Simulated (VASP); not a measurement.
# CdS (P6_3mc) in VASP: single point with PBE

Aim: the single point of CdS with PBE.

Program: VASP 6.6.1. These are calculated values, not measurements. Logs are shortened: lines on timing, memory, paths and dates and some standing lists are left out, and cuts for length are marked.

## Step 1: The cell of the first run

Symmetry: P6_3mc, No. 186, hexagonal system. Conventional cell: a = 4.197 Å, b = 4.197 Å, c = 6.828 Å, α = 90.00°, β = 90.00°, γ = 120.00°. Within 3.4 Å of Cd (site symmetry 3m) lie 4 S at 2.57 Å. S (site symmetry 3m) has 4 Cd at 2.57 Å within 3.4 Å.

## Step 2: Single point, PBE

File INCAR:

```
SYSTEM = CdS
PREC     = Accurate       ! precision mode
ENCUT    = 500            ! plane-wave cutoff, eV
EDIFF    = 1E-6           ! SCF threshold, eV
ISMEAR   = 0              ! smearing method
SIGMA    = 0.02           ! smearing width, eV
LREAL    = .FALSE.        ! projectors in reciprocal space
LASPH    = .TRUE.         ! aspherical terms in the spheres
NELM     = 120            ! most SCF steps
ALGO     = Normal         ! electronic algorithm
ISIF     = 2              ! what is computed and relaxed
LWAVE    = .FALSE.        ! write WAVECAR
LCHARG   = .FALSE.        ! write CHGCAR
GGA      = PE             ! functional
NBANDS   = 26             ! bands
GGA_COMPAT= .FALSE.
```

File KPOINTS:

```
regular mesh
0
G
  9 9 4
  0 0 0
```

File POSCAR:

```
CdS
1.0
    4.1966854055      0.0000000000      0.0000000000
   -2.0983427027      3.6344361728      0.0000000000
    0.0000000000      0.0000000000      6.8282741209
Cd S
2 2
Direct
    0.3333333333      0.6666666667      0.0007005775
    0.6666666667      0.3333333333      0.5007005775
    0.3333333333      0.6666666667      0.3772994225
    0.6666666667      0.3333333333      0.8772994225
```

Potentials or basis: VASP PAW PBE potentials, release 64 (Cd, S).

Started as:

```
$ cat potpaw_PBE.64/Cd/POTCAR potpaw_PBE.64/S/POTCAR > POTCAR
$ mpirun -np 1 vasp_std > vasp.out
```

OUTCAR:

```text
SYSTEM = CdS
   PREC = Accurate
   ENCUT = 500
   EDIFF = 1E-6
   ISMEAR = 0
   LREAL = .FALSE.
   LASPH = .TRUE.
   NELM = 120
   ISIF = 2
   GGA = PE

 ion  position               nearest neighbor table
   1  0.333  0.667  0.001-   4 2.57   4 2.57   4 2.57   3 2.57
   2  0.667  0.333  0.501-   3 2.57   3 2.57   3 2.57   4 2.57
   3  0.333  0.667  0.377-   2 2.57   2 2.57   2 2.57   1 2.57
   4  0.667  0.333  0.877-   1 2.57   1 2.57   1 2.57   2 2.57

  LATTYP: Found a hexagonal cell.
 ALAT       =     4.1966854055
 C/A-ratio  =     1.6270636136

  Lattice vectors:

 A1 = (   4.1966854055,   0.0000000000,   0.0000000000)
 A2 = (  -2.0983427027,   3.6344361728,   0.0000000000)
 A3 = (   0.0000000000,   0.0000000000,   6.8282741209)

Analysis of symmetry for initial positions (statically):
=====================================================================
 Subroutine PRICEL returns:
 Original cell was already a primitive cell.

 Routine SETGRP: Setting up the symmetry group for a
 hexagonal supercell.

 Subroutine GETGRP returns: Found 12 space group operations
 (whereof  6 operations were pure point group operations)
 out of a pool of 24 trial point group operations.

The static configuration has the point symmetry C_3v.
 The point group associated with its full space group is C_6v.

Analysis of symmetry for dynamics (positions and initial velocities):
=====================================================================
 Subroutine PRICEL returns:
 Original cell was already a primitive cell.

 Routine SETGRP: Setting up the symmetry group for a
 hexagonal supercell.

 Subroutine GETGRP returns: Found 12 space group operations
 (whereof  6 operations were pure point group operations)
 out of a pool of 24 trial point group operations.

The dynamic configuration has the point symmetry C_3v.
 The point group associated with its full space group is C_6v.

 Subroutine INISYM returns: Found 12 space group operations
 (whereof  6 operations are pure point group operations),
 and found     1 'primitive' translations

----------------------------------------------------------------------------------------

                                     Primitive cell

  volume of cell :     104.1488

  direct lattice vectors                    reciprocal lattice vectors
     4.196685406  0.000000000  0.000000000     0.238283289  0.137572921  0.000000000
    -2.098342703  3.634436173  0.000000000     0.000000000  0.275145842  0.000000000
     0.000000000  0.000000000  6.828274121     0.000000000  0.000000000  0.146449891

  length of vectors
     4.196685406  4.196685405  6.828274121     0.275145842  0.275145842  0.146449891

  position of ions in fractional coordinates (direct lattice)
     0.333333333  0.666666667  0.000700577
     0.666666667  0.333333333  0.500700577
     0.333333333  0.666666667  0.377299423
     0.666666667  0.333333333  0.877299423

  ion indices of the primitive-cell ions
   primitive index   ion index
                 1           1
                 2           2
                 3           3
                 4           4

----------------------------------------------------------------------------------------

 KPOINTS: regular mesh

Automatic generation of k-mesh.
 Grid dimensions read from file:
 generate k-points for:    9    9    4

 Generating k-lattice:

  Cartesian coordinates                     Fractional coordinates (reciprocal lattice)
     0.026475921  0.015285880  0.000000000     0.111111111 -0.000000000  0.000000000
     0.000000000  0.030571760  0.000000000     0.000000000  0.111111111  0.000000000
     0.000000000  0.000000000  0.036612473     0.000000000  0.000000000  0.250000000

  Length of vectors
     0.030571760  0.030571760  0.036612473

  Shift w.r.t. Gamma in fractional coordinates (k-lattice)
     0.000000000  0.000000000  0.000000000

 Subroutine IBZKPT returns following result:
 ===========================================

 Found     36 irreducible k-points:

 Following reciprocal coordinates:
            Coordinates               Weight
  0.000000  0.000000  0.000000      1.000000
  0.111111 -0.000000  0.000000      6.000000
  0.222222 -0.000000  0.000000      6.000000
  0.333333 -0.000000  0.000000      6.000000
  0.444444 -0.000000  0.000000      6.000000
  0.111111  0.111111  0.000000      6.000000
[... 16 lines left out ...]
  0.333333  0.222222  0.250000     24.000000
  0.333333  0.333333  0.250000      4.000000
 [... further k-points ...]
   k-points           NKPTS =     36   k-points in BZ     NKDIM =     36   number of bands    NBANDS=     26
   number of dos      NEDOS =    301   number of ions     NIONS =      4
   total plane-waves  NPLWV =  51200
   dimension x,y,z NGX =    32 NGY =   32 NGZ =   50
   dimension x,y,z NGXF=    64 NGYF=   64 NGZF=  100
   ions per type =               2   2
   NGX,Y,Z   is equivalent  to a cutoff of  12.68, 12.68, 12.17 a.u.
   NGXF,Y,Z  is equivalent  to a cutoff of  25.35, 25.35, 24.35 a.u.
 SYSTEM =  CdS
   PREC   = accura    normal or accurate (medium, high low for compatibility)
   ISTART =      0    job   : 0-new  1-cont  2-samecut
   ICHARG =      2    charge: 1-file 2-atom 10-const
   ISPIN  =      1    spin polarized calculation?
   LNONCOLLINEAR =      F non collinear calculations
   LSORBIT =      F    spin-orbit coupling
   LASPH  =      T    aspherical Exc in radial PAW
   ENCUT  =  500.0 eV  36.75 Ry    6.06 a.u.   7.65  7.65 12.45*2*pi/ulx,y,z
   NELM   =    120;   NELMIN=  2; NELMDL= -5     # of ELM steps
   EDIFF  = 0.1E-05   stopping-criterion for ELM
   LREAL  =      F    real-space projection
   EDIFFG = 0.1E-04   stopping-criterion for IOM
   NSW    =      0    number of steps for IOM
   IBRION =     -1    ionic relax: 0-MD 1-quasi-New 2-CG
   NFREE  =      0    steps in history (QN), initial steepest desc. (CG)
   ISIF   =      2    stress and relaxation
   ISYM   =      2    0-nonsym 1-usesym 2-fastsym
   POTIM  = 0.5000    time-step for ionic-motion
   TEBEG  =    0.0;   TEEND  =   0.0 temperature during run
   PSTRESS=    0.0 pullay stress
   NELECT =      36.0000    total number of electrons
   NUPDOWN=      -1.0000    fix difference up-down
   EMIN   =  10.00;   EMAX   =-10.00  energy-range for DOS
   EFERMI =   0.00;   METHOD = LEGACY
   ISMEAR =     0;   SIGMA  =   0.02  broadening in eV -4-tet -1-fermi 0-gaus
   EFERMI_NEDOS =   21; number of points for ismear=-14 and -15
   IALGO  =     38    algorithm
   IMIX   =      4    mixing-type and parameters
     AMIX     =   0.40;   BMIX     =  1.00
     AMIX_MAG =   1.60;   BMIX_MAG =  1.00
  volume/ion in A,a.u.               =      26.04       175.71
  Fermi-wavevector in a.u.,A,eV,Ry     =   1.148923  2.171149 17.960013  1.320024
  Thomas-Fermi vector in A             =   2.285595
   LORBIT       =      0    0 simple, 1 ext, 2 COOP (PROOUT), +10 PAW based schemes
   GGA     = PE    functional components
   LHFCALC =     F    Hartree Fock is set to
   AEXX    =    0.0000 exact exchange contribution
   IVDW    =     0    specifies the selected vdW correction
   LEPSILON=     F    determine dielectric tensor
   LRPA    =     F    only Hartree local field effects (RPA)
 non-spin polarized calculation
 Gauss-broadening in eV      SIGMA  =   0.02
  energy-cutoff  :      500.00
  volume of cell :      104.15
 maximum number of plane-waves:      2677
 NGX is ok and might be reduce to    32

 number of electron      36.0000000 magnetization

 Free energy of the ion-electron system (eV)
  ---------------------------------------------------
  ext. energy  EPLUGINS =         0.00000000
  ---------------------------------------------------
  free energy    TOTEN  =       -12.29936068 eV

  energy without entropy =      -12.29936068  energy(sigma->0) =      -12.29936068

 E-fermi :   1.0074     XC(G=0):  -8.9194

 val. band max:        0.9111863849   @ k =   0.0000   0.0000   0.0000
 cond. band min:       2.0246219708   @ k =   0.0000   0.0000   0.0000
 fundamental gap:      1.1134355860
 Fermi energy:         1.0073991033

 k-point     1 :       0.0000    0.0000    0.0000
  band No.  band energies     occupation
      1     -11.1771      2.00000
      2     -10.7894      2.00000
      3      -6.6365      2.00000
      4      -6.6310      2.00000
      5      -6.6310      2.00000
      6      -6.5567      2.00000
[... 18 lines left out ...]
     25       8.4594      0.00000
     26       8.4646      0.00000

 k-point     2 :       0.1111   -0.0000    0.0000
  band No.  band energies     occupation
      1     -11.1374      2.00000
      2     -10.7718      2.00000
      3      -6.6248      2.00000
      4      -6.6149      2.00000
      5      -6.5985      2.00000
      6      -6.5380      2.00000
[... 18 lines left out ...]
     25       8.3826      0.00000
     26       8.7127      0.00000

 k-point     3 :       0.2222   -0.0000    0.0000
  band No.  band energies     occupation
      1     -11.0338      2.00000
      2     -10.7302      2.00000
      3      -6.5904      2.00000
      4      -6.5783      2.00000
      5      -6.5128      2.00000
      6      -6.4776      2.00000
[... 18 lines left out ...]
     25       8.6484      0.00000
     26       9.3868      0.00000

 k-point     4 :       0.3333   -0.0000    0.0000
  band No.  band energies     occupation
      1     -10.9071      2.00000
      2     -10.6911      2.00000
      3      -6.5602      2.00000
      4      -6.5466      2.00000
      5      -6.4326      2.00000
      6      -6.4139      2.00000
[... 18 lines left out ...]
     25       9.2181      0.00000
     26       9.5963      0.00000

 k-point     5 :       0.4444   -0.0000    0.0000
  band No.  band energies     occupation
      1     -10.8129      2.00000
      2     -10.6769      2.00000
      3      -6.5469      2.00000
      4      -6.5324      2.00000
      5      -6.3780      2.00000
      6      -6.3744      2.00000
[... 18 lines left out ...]
     25       9.2892      0.00000
     26      10.6150      0.00000

 k-point     6 :       0.1111    0.1111    0.0000
  band No.  band energies     occupation
      1     -11.0658      2.00000
      2     -10.7423      2.00000
      3      -6.5983      2.00000
      4      -6.5906      2.00000
      5      -6.5384      2.00000
      6      -6.5064      2.00000
[... 427 lines left out ...]
 k-point    21 :       0.4444    0.1111    0.2500
  band No.  band energies     occupation
      1     -10.7644      2.00000
      2     -10.6887      2.00000
      3      -6.5320      2.00000
      4      -6.5104      2.00000
      5      -6.4270      2.00000
      6      -6.3901      2.00000
[... 18 lines left out ...]
     25       9.1880      0.00000
     26      10.3455      0.00000

 k-point    22 :       0.2222    0.2222    0.2500
  band No.  band energies     occupation
      1     -10.8182      2.00000
      2     -10.7000      2.00000
      3      -6.5353      2.00000
      4      -6.5129      2.00000
      5      -6.4381      2.00000
      6      -6.4179      2.00000
[... 18 lines left out ...]
     25       8.8316      0.00000
     26       9.8451      0.00000

 k-point    23 :       0.3333    0.2222    0.2500
  band No.  band energies     occupation
      1     -10.7475      2.00000
      2     -10.6885      2.00000
      3      -6.5332      2.00000
      4      -6.4853      2.00000
      5      -6.4262      2.00000
      6      -6.3903      2.00000
[... 18 lines left out ...]
     25       9.4308      0.00000
     26      10.0543      0.00000

 k-point    24 :       0.3333    0.3333    0.2500
  band No.  band energies     occupation
      1     -10.7041      2.00000
      2     -10.7041      2.00000
      3      -6.5370      2.00000
      4      -6.4441      2.00000
      5      -6.4441      2.00000
      6      -6.3829      2.00000
[... 18 lines left out ...]
     25      10.1682      0.00000
     26      10.2019      0.00000

 [... further k-points ...]

------------------------ aborting loop because EDIFF is reached ----------------------------------------

  FORCE on cell =-STRESS in cart. coord.  units (eV):
  Direction    XX          YY          ZZ          XY          YZ          ZX
  --------------------------------------------------------------------------------------
  -------------------------------------------------------------------------------------
  Total        0.1785741      0.1785741      0.1859088      0.0000000      0.0000000      0.0000000
  in kB        2.7471018      2.7471018      2.8599343      0.0000000      0.0000000      0.0000000
  external PRESSURE =       2.7847126 kB  Pullay stress =       0.0000000 kB

 VOLUME and BASIS-vectors are now :
 -----------------------------------------------------------------------------
  energy-cutoff  :      500.00
  volume of cell :      104.15
      direct lattice vectors                 reciprocal lattice vectors
     4.196685406  0.000000000  0.000000000     0.238283289  0.137572921  0.000000000
    -2.098342703  3.634436173  0.000000000     0.000000000  0.275145842  0.000000000
     0.000000000  0.000000000  6.828274121     0.000000000  0.000000000  0.146449891

 POSITION                                       TOTAL-FORCE (eV/Angst)
 -----------------------------------------------------------------------------------
     -0.00000      2.42296      0.00478        -0.000000      0.000000      0.000296
      2.09834      1.21148      3.41892         0.000000     -0.000000      0.000296
     -0.00000      2.42296      2.57630        -0.000000      0.000000     -0.000296
      2.09834      1.21148      5.99044         0.000000      0.000000     -0.000296
 -----------------------------------------------------------------------------------
    total drift:                               -0.000000      0.000000     -0.000189

  FREE ENERGIE OF THE ION-ELECTRON SYSTEM (eV)
  ---------------------------------------------------
  free  energy   TOTEN  =       -12.2993606822 eV

  energy  without entropy=      -12.2993606822  energy(sigma->0) =      -12.29936068
```

Wall time 43 s (1 thread of Intel Xeon 8481C, shared host); peak memory 0.25 GiB.

What came out:

```
Free energy            : -12.2994 eV
Pressure               : 0.3 GPa
Band gap on the k mesh : 1.11 eV
```

Levels at points of the mesh, in eV from the valence-band top:
```csv
k point,band 14,band 15,band 16,band 17,band 18,band 19,band 20,band 21,band 22,band 23
"(0.00, 0.00, 0.00)",-0.69,-0.69,-0.04,0.00,0.00,1.11,2.74,6.48,6.48,6.78
"(0.00, 0.00, 0.50)",-2.36,-0.36,-0.36,-0.36,-0.36,2.76,2.76,6.14,6.14,6.83
```
